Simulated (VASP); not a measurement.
Input of a VASP 6.6.1 run:

The input INCAR:

```
SYSTEM = RaF2
PREC = Accurate ; ENCUT = 520
EDIFF = 1E-7 ; ISMEAR = 0
SIGMA = 0.05 ; LREAL = .False.
LASPH = .True. ; NELM = 100
ALGO = Normal ; ISIF = 2
LWAVE = .False. ; LCHARG = .True.
GGA = PE ; LELF = .True.
LVHAR = .True. ; NBANDS = 19
```

KPOINTS

```
Automatic mesh
0
Gamma
  8 8 8
  0 0 0
```

File POSCAR:

```
RaF2
1.0
   -1.9664282990      1.9664282990      4.0417122607
    1.9664282990     -1.9664282990      4.0417122607
    1.9664282990      1.9664282990     -4.0417122607
Ra F
1 2
Direct
    0.0000000000      0.0000000000      0.0000000000
    0.3402358497      0.3402358497      0.0000000000
    0.6597641503      0.6597641503      0.0000000000
```

Potentials or basis: VASP PAW PBE potentials, release 64 (Ra_sv, F).

Command:

```bash
$ cat potpaw_PBE.64/Ra_sv/POTCAR potpaw_PBE.64/F/POTCAR > POTCAR
$ mpirun -np 1 vasp_std > vasp.out
```

What does it give for the largest force?

0.006 eV/Å.

Predict the pressure.

-4.0 GPa.

Stress tensor (GPa, compression positive):
```
-4.05  0.00  0.00
 0.00 -4.05  0.00
 0.00  0.00 -3.96
```

Caveat: the cell stands under tension.

The PBE single point behind this (3 atoms in its input) took 98 s on one MPI rank of Intel Xeon 6975P-C (Granite Rapids). The host was shared with other jobs, which can slow a run.
